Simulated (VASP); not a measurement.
# SnTe (P4/mmm) in VASP: notebook

SnTe is run at these levels: PBE+D3(BJ); tasks: single point.

Everything below comes from runs of VASP 6.6.1. Logs are shortened: lines on timing, memory, paths and dates and some standing lists are left out, and cuts for length are marked.

## 1. The cell of the first run

The structure is tetragonal, space group P4/mmm (No. 123). The conventional cell has a = 3.600 Å, b = 3.600 Å, c = 4.320 Å, α = 90.00°, β = 90.00°, γ = 90.00°. Sn (site symmetry 4/mmm) has 8 Te at 3.34 Å and 6 Sn at 3.60 to 4.32 Å within 4.4 Å. Within 4.4 Å of Te (site symmetry 4/mmm) lie 8 Sn at 3.34 Å and 6 Te at 3.60 to 4.32 Å.

## 2. Single point, PBE+D3(BJ)

Input file INCAR:

```
PREC = Accurate
ENCUT = 500
EDIFF = 1E-6
ISMEAR = 0
SIGMA = 0.15
LREAL = F
LASPH = T
NELM = 120
ALGO = Normal
ISIF = 2
LWAVE = F
LCHARG = F
GGA = PE
IVDW = 12
NBANDS = 17
GGA_COMPAT = F
```

Input file KPOINTS:

```
regular mesh
0
Gamma
  22 22 22
```

Input file POSCAR:

```
SnTe
1.0
    3.6002957683      0.0000000000      0.0000000000
    0.0000000000      3.6002957683      0.0000000000
    0.0000000000      0.0000000000      4.3203549220
Sn Te
1 1
Direct
    0.0000000000      0.0000000000      0.0000000000
    0.5000000000      0.5000000000      0.5000000000
```

Potentials or basis: VASP PAW PBE potentials, release 64 (Sn_d, Te).

On the command line:

```console
$ cat potpaw_PBE.64/Sn_d/POTCAR potpaw_PBE.64/Te/POTCAR > POTCAR
$ mpirun -np 1 vasp_std > vasp.out
```

OUTCAR:

```text
PREC = Accurate
   ENCUT = 500
   EDIFF = 1E-6
   ISMEAR = 0
   LREAL = F
   LASPH = T
   NELM = 120
   ISIF = 2
   GGA = PE
   IVDW = 12
 IVDW          = 12

 ion  position               nearest neighbor table
   1  0.000  0.000  0.000-   2 3.34   2 3.34   2 3.34   2 3.34   2 3.34   2 3.34   2 3.34   2 3.34

   2  0.500  0.500  0.500-   1 3.34   1 3.34   1 3.34   1 3.34   1 3.34   1 3.34   1 3.34   1 3.34

  LATTYP: Found a simple tetragonal cell.
 ALAT       =     3.6002957683
 C/A-ratio  =     1.2000000000

  Lattice vectors:

 A1 = (   3.6002957683,   0.0000000000,   0.0000000000)
 A2 = (   0.0000000000,   3.6002957683,   0.0000000000)
 A3 = (   0.0000000000,   0.0000000000,   4.3203549220)

Analysis of symmetry for initial positions (statically):
=====================================================================
 Subroutine PRICEL returns:
 Original cell was already a primitive cell.

 Routine SETGRP: Setting up the symmetry group for a
 simple tetragonal supercell.

 Subroutine GETGRP returns: Found 16 space group operations
 (whereof 16 operations were pure point group operations)
 out of a pool of 16 trial point group operations.

The static configuration has the point symmetry D_4h.

Analysis of symmetry for dynamics (positions and initial velocities):
=====================================================================
 Subroutine PRICEL returns:
 Original cell was already a primitive cell.

 Routine SETGRP: Setting up the symmetry group for a
 simple tetragonal supercell.

 Subroutine GETGRP returns: Found 16 space group operations
 (whereof 16 operations were pure point group operations)
 out of a pool of 16 trial point group operations.

The dynamic configuration has the point symmetry D_4h.

 Subroutine INISYM returns: Found 16 space group operations
 (whereof 16 operations are pure point group operations),
 and found     1 'primitive' translations

----------------------------------------------------------------------------------------

                                     Primitive cell

  volume of cell :      56.0010

  direct lattice vectors                    reciprocal lattice vectors
     3.600295768  0.000000000  0.000000000     0.277754958  0.000000000  0.000000000
     0.000000000  3.600295768  0.000000000     0.000000000  0.277754958  0.000000000
[... 81 lines left out ...]
   LSORBIT =      F    spin-orbit coupling
   LASPH  =      T    aspherical Exc in radial PAW
   ENCUT  =  500.0 eV  36.75 Ry    6.06 a.u.   6.56  6.56  7.88*2*pi/ulx,y,z
   NELM   =    120;   NELMIN=  2; NELMDL= -5     # of ELM steps
   EDIFF  = 0.1E-05   stopping-criterion for ELM
   LREAL  =      F    real-space projection
   EDIFFG = 0.1E-04   stopping-criterion for IOM
   NSW    =      0    number of steps for IOM
   IBRION =     -1    ionic relax: 0-MD 1-quasi-New 2-CG
   NFREE  =      0    steps in history (QN), initial steepest desc. (CG)
   ISIF   =      2    stress and relaxation
   ISYM   =      2    0-nonsym 1-usesym 2-fastsym
   POTIM  = 0.5000    time-step for ionic-motion
   TEBEG  =    0.0;   TEEND  =   0.0 temperature during run
   PSTRESS=    0.0 pullay stress
   NELECT =      20.0000    total number of electrons
   NUPDOWN=      -1.0000    fix difference up-down
   EMIN   =  10.00;   EMAX   =-10.00  energy-range for DOS
   EFERMI =   0.00;   METHOD = LEGACY
   ISMEAR =     0;   SIGMA  =   0.15  broadening in eV -4-tet -1-fermi 0-gaus
   EFERMI_NEDOS =   21; number of points for ismear=-14 and -15
   IALGO  =     38    algorithm
   IMIX   =      4    mixing-type and parameters
     AMIX     =   0.40;   BMIX     =  1.00
     AMIX_MAG =   1.60;   BMIX_MAG =  1.00
  volume/ion in A,a.u.               =      28.00       188.96
  Fermi-wavevector in a.u.,A,eV,Ry     =   1.161501  2.194919 18.355408  1.349084
  Thomas-Fermi vector in A             =   2.298072
   LORBIT       =      0    0 simple, 1 ext, 2 COOP (PROOUT), +10 PAW based schemes
   GGA     = PE    functional components
   LHFCALC =     F    Hartree Fock is set to
   AEXX    =    0.0000 exact exchange contribution
   IVDW    =    12    specifies the selected vdW correction
   LEPSILON=     F    determine dielectric tensor
   LRPA    =     F    only Hartree local field effects (RPA)
 non-spin polarized calculation
 Gauss-broadening in eV      SIGMA  =   0.15
  energy-cutoff  :      500.00
  volume of cell :       56.00
 maximum number of plane-waves:      1456
 NGX is ok and might be reduce to    28

 number of electron      20.0000003 magnetization

 Free energy of the ion-electron system (eV)
  ---------------------------------------------------
  ext. energy  EPLUGINS =         0.00000000
  ---------------------------------------------------
  free energy    TOTEN  =        -6.93077087 eV

  energy without entropy =       -6.91783102  energy(sigma->0) =       -6.92430095

 E-fermi :   7.9736     XC(G=0): -10.1613

 val. band max:        7.9730980643   @ k =   0.1818   0.0455   0.4545
 cond. band min:       7.9744560555   @ k =   0.4091   0.0455   0.0000
 fundamental gap:      0.0013579912
 Fermi energy:         7.9736015552

 k-point     1 :       0.0000    0.0000    0.0000
  band No.  band energies     occupation
      1     -13.7912      2.00000
      2     -13.7681      2.00000
      3     -13.7255      2.00000
      4     -13.7255      2.00000
      5     -13.7058      2.00000
      6      -4.9765      2.00000
[... 457 lines left out ...]
      4     -13.7273      2.00000
      5     -13.7095      2.00000
      6      -4.8133      2.00000
[... 9 lines left out ...]
     16      16.9005      0.00000
     17      18.4672      0.00000

 [... further k-points ...]

------------------------ aborting loop because EDIFF is reached ----------------------------------------

 Edisp (eV)   -0.88785

 E8    (eV) :    -0.4147

  FORCE on cell =-STRESS in cart. coord.  units (eV):
  Direction    XX          YY          ZZ          XY          YZ          ZX
  --------------------------------------------------------------------------------------
  -------------------------------------------------------------------------------------
  Total       0.72493     0.72493    -1.35299     0.00000    -0.00000     0.00000
  in kB      20.74023    20.74023   -38.70870     0.00000    -0.00000     0.00000
  external pressure =        0.92 kB  Pullay stress =        0.00 kB

 VOLUME and BASIS-vectors are now :
 -----------------------------------------------------------------------------
  energy-cutoff  :      500.00
  volume of cell :       56.00
      direct lattice vectors                 reciprocal lattice vectors
     3.600295768  0.000000000  0.000000000     0.277754958  0.000000000  0.000000000
     0.000000000  3.600295768  0.000000000     0.000000000  0.277754958  0.000000000
     0.000000000  0.000000000  4.320354922     0.000000000  0.000000000  0.231462465

 POSITION                                       TOTAL-FORCE (eV/Angst)
 -----------------------------------------------------------------------------------
      0.00000      0.00000      0.00000         0.000000      0.000000      0.000000
      1.80015      1.80015      2.16018         0.000000      0.000000      0.000000
 -----------------------------------------------------------------------------------
    total drift:                               -0.000000      0.000000     -0.000000

  FREE ENERGIE OF THE ION-ELECTRON SYSTEM (eV)
  ---------------------------------------------------
  free  energy   TOTEN  =        -7.8186215745 eV

  energy  without entropy=       -7.8056817312  energy(sigma->0) =       -7.81215165
```

Wall time 11 min (1 thread of Intel Xeon 8259CL, shared host); peak memory 0.89 GiB.

Results:

```
Free energy                : -7.8186 eV
Pressure                   : 0.1 GPa
Band gap on the k mesh     : zero (bands 10 and 11 overlap by 2.74 eV)
Dispersion energy per atom : -0.444 eV
```

Caveat: the stress differs along the axes, from -4 to 2 GPa; spin-orbit coupling is left out, which moves the levels of the heavy elements.

## 3. Single point, PBE+D3(BJ)

Input file INCAR:

```
SYSTEM = SnTe
PREC = Accurate
ENCUT = 500
EDIFF = 1E-6
ISMEAR = 0
SIGMA = 0.15
LREAL = .False.
LASPH = .True.
NELM = 120
ALGO = Normal
ISIF = 2
LWAVE = .False.
LCHARG = .False.
GGA = PE
IVDW = 12
NBANDS = 17
GGA_COMPAT = .False.
```

Input file KPOINTS:

```
regular mesh
0
Gamma
  18 18 18
  0 0 0
```

Input file POSCAR:

```
SnTe
1.0
    4.2946270719      0.0000000000      0.0000000000
    0.0000000000      4.2946270719      0.0000000000
    0.0000000000      0.0000000000      3.0363013399
Sn Te
1 1
Direct
    0.0000000000      0.0000000000      0.0000000000
    0.5000000000      0.5000000000      0.5000000000
```

Potentials or basis: VASP PAW PBE potentials, release 64 (Sn_d, Te).

On the command line:

```console
$ cat potpaw_PBE.64/Sn_d/POTCAR potpaw_PBE.64/Te/POTCAR > POTCAR
$ mpirun -np 1 vasp_std > vasp.out
```

Run time: 6 min. Hardware: 1 thread of Oxide Virtual Turin-like, shared host; peak memory 0.56 GiB.

Results (log left out):

```yaml
Free_energy: -7.6787 eV
Pressure: 2.4 GPa
Band_gap_on_the_k_mesh: zero (bands 10 and 11 overlap by 5.88 eV)
Dispersion_energy_per_atom: -0.445 eV
```

Stress tensor (GPa, compression positive):
```
-1.07  0.00  0.00
 0.00 -1.07  0.00
 0.00  0.00  9.36
```

Levels at points of the mesh, in eV from the Fermi level:
| k point | band 6 | band 7 | band 8 | band 9 | band 10 | band 11 | band 12 | band 13 | band 14 | band 15 |
| --- | --- | --- | --- | --- | --- | --- | --- | --- | --- | --- |
| (0.00, 0.00, 0.00) | -13.55 | -7.20 | -3.92 | -3.92 | 1.90 | 2.44 | 3.32 | 3.32 | 6.96 | 7.19 |
| (0.50, 0.00, 0.00) | -12.80 | -9.56 | -2.60 | -1.40 | -0.90 | -0.43 | 3.11 | 6.83 | 7.67 | 7.99 |
| (0.50, 0.50, 0.00) | -12.35 | -8.39 | -6.02 | -6.02 | 3.33 | 4.79 | 4.79 | 7.56 | 8.83 | 10.61 |
| (0.00, 0.00, 0.50) | -10.61 | -7.69 | -2.56 | -2.22 | -0.85 | -0.85 | 1.52 | 1.52 | 5.28 | 5.95 |
| (0.50, 0.00, 0.50) | -10.11 | -6.11 | -5.55 | -4.90 | -0.52 | 1.35 | 2.31 | 2.58 | 5.07 | 5.37 |
| (0.50, 0.50, 0.50) | -9.86 | -5.40 | -4.81 | -3.07 | -2.51 | -2.51 | -0.92 | -0.92 | 10.83 | 10.83 |

Caveat: the stress differs along the axes, from -1 to 9 GPa; spin-orbit coupling is left out, which moves the levels of the heavy elements.

## 4. Single point, PBE+D3(BJ)

Input file INCAR:

```
PREC = Accurate
ENCUT = 500
EDIFF = 1E-6
ISMEAR = 0
SIGMA = 0.15
LREAL = F
LASPH = T
NELM = 120
ALGO = Normal
ISIF = 2
LWAVE = F
LCHARG = F
GGA = PE
IVDW = 12
NBANDS = 17
GGA_COMPAT = F
```

Input file KPOINTS:

```
regular mesh
0
Gamma
  18 18 18
```

Input file POSCAR:

```
SnTe
1.0
    3.4086477659      0.0000000000      0.0000000000
    0.0000000000      3.4086477659      0.0000000000
    0.0000000000      0.0000000000      4.8198279410
Sn Te
1 1
Direct
    0.0000000000      0.0000000000      0.0000000000
    0.5000000000      0.5000000000      0.5000000000
```

On the command line:

```console
$ cat potpaw_PBE.64/Sn_d/POTCAR potpaw_PBE.64/Te/POTCAR > POTCAR
$ mpirun -np 1 vasp_std > vasp.out
```

Run time: 7.4 min. Hardware: 1 thread of Oxide Virtual Turin-like, shared host; peak memory 0.56 GiB.

The run converged. Its results:

| Quantity | Value |
| --- | --- |
| Free energy | -7.5855 eV |
| Pressure | -0.2 GPa |
| Band gap on the k mesh | zero (bands 10 and 11 overlap by 3.58 eV) |
| Dispersion energy per atom | -0.444 eV |

Stress tensor (GPa, compression positive):
```
 0.97  0.00  0.00
 0.00  0.97  0.00
 0.00  0.00 -2.62
```

Levels at points of the mesh, in eV from the Fermi level:
| k point | band 6 | band 7 | band 8 | band 9 | band 10 | band 11 | band 12 | band 13 | band 14 | band 15 |
| --- | --- | --- | --- | --- | --- | --- | --- | --- | --- | --- |
| (0.00, 0.00, 0.00) | -13.26 | -7.07 | -4.85 | -0.18 | -0.18 | 4.11 | 4.68 | 5.13 | 5.56 | 5.56 |
| (0.50, 0.00, 0.00) | -11.49 | -8.21 | -2.53 | -2.35 | -2.05 | -0.38 | 1.44 | 4.86 | 6.64 | 7.76 |
| (0.50, 0.50, 0.00) | -10.01 | -5.23 | -4.93 | -4.93 | -1.08 | 0.62 | 0.62 | 1.85 | 4.06 | 4.49 |
| (0.00, 0.00, 0.50) | -12.69 | -9.68 | 0.23 | 0.49 | 0.49 | 1.14 | 3.46 | 3.46 | 5.48 | 6.26 |
| (0.50, 0.00, 0.50) | -11.19 | -7.06 | -5.94 | -5.40 | 1.54 | 2.88 | 4.15 | 5.38 | 7.34 | 8.69 |
| (0.50, 0.50, 0.50) | -9.92 | -4.84 | -3.96 | -3.96 | -2.25 | -2.03 | -2.03 | -0.63 | 8.47 | 10.03 |

Caveat: spin-orbit coupling is left out, which moves the levels of the heavy elements.

## 5. Single point, PBE+D3(BJ)

Input file INCAR:

```
SYSTEM = SnTe
  PREC = Accurate
  ENCUT = 500
  EDIFF = 1E-6
  ISMEAR = 0
  SIGMA = 0.15
  LREAL = .FALSE.
  LASPH = .TRUE.
  NELM = 120
  ALGO = Normal
  ISIF = 2
  LWAVE = .FALSE.
  LCHARG = .TRUE.
  GGA = PE
  IVDW = 12
  LELF = .TRUE.
  LVHAR = .TRUE.
  NBANDS = 17
  GGA_COMPAT = .FALSE.
```

Input file KPOINTS:

```
regular mesh
0
G
  18 18 18
  0 0 0
```

Input file POSCAR:

```
SnTe
1.0
    4.0388614329      0.0000000000      0.0000000000
    0.0000000000      4.0388614329      0.0000000000
    0.0000000000      0.0000000000      3.4330322180
Sn Te
1 1
Direct
    0.0000000000      0.0000000000      0.0000000000
    0.5000000000      0.5000000000      0.5000000000
```

On the command line:

```console
$ cat potpaw_PBE.64/Sn_d/POTCAR potpaw_PBE.64/Te/POTCAR > POTCAR
$ mpirun -np 1 vasp_std > vasp.out
```

Wall time 5.7 min (1 thread of Oxide Virtual Turin-like, shared host); peak memory 0.56 GiB.

The run converged. Its results:

```
Free energy                : -7.8989 eV
Pressure                   : 0.3 GPa
Band gap on the k mesh     : zero (bands 10 and 11 overlap by 3.59 eV)
Dispersion energy per atom : -0.444 eV
```

Stress tensor (GPa, compression positive):
```
-0.27  0.00  0.00
 0.00 -0.27  0.00
 0.00  0.00  1.53
```

Levels at points of the mesh, in eV from the Fermi level:
```csv
k point,band 7,band 8,band 9,band 10,band 11,band 12,band 13,band 14
"(0.00, 0.00, 0.00)",-5.74,-2.86,-2.86,-0.15,2.69,4.50,4.97,4.97
"(0.50, 0.00, 0.00)",-8.94,-1.35,-0.08,0.14,0.93,0.98,3.99,5.76
"(0.50, 0.50, 0.00)",-7.32,-5.54,-5.54,1.36,4.99,5.17,5.17,7.17
"(0.00, 0.00, 0.50)",-8.10,-1.10,-0.93,-0.67,-0.67,1.75,1.75,5.15
"(0.50, 0.00, 0.50)",-6.17,-5.44,-5.04,-0.22,2.71,2.92,3.15,5.45
"(0.50, 0.50, 0.50)",-5.18,-4.06,-2.91,-2.91,-2.24,-1.32,-1.32,12.74
```

Caveat: spin-orbit coupling is left out, which moves the levels of the heavy elements.

## 6. Summary

| cell | k mesh | gap on the mesh (eV) | pressure (GPa) |
| --- | --- | --- | --- |
| a = 3.600, b = 3.600, c = 4.320 Å, 2 atoms | 22 × 22 × 22 | none | 0.1 |
| a = 4.295, b = 4.295, c = 3.036 Å, 2 atoms | 18 × 18 × 18 | none | 2.4 |
| a = 3.409, b = 3.409, c = 4.820 Å, 2 atoms | 18 × 18 × 18 | none | -0.2 |
| a = 4.039, b = 4.039, c = 3.433 Å, 2 atoms | 18 × 18 × 18 | none | 0.3 |

Alike in all rows: task single point; level PBE+D3(BJ); potentials or basis VASP PAW PBE potentials, release 64 (Sn_d, Te); no spin polarisation; cutoff (eV) 500; smearing gaussian 0.15 eV.

Caveats: spin-orbit coupling is left out, which moves the levels of the heavy elements; the stress differs along the axes, from -4 to 2 GPa (at least some runs); the stress differs along the axes, from -1 to 9 GPa (at least some runs).

Absolute energies hang on the potentials; compare differences alone.
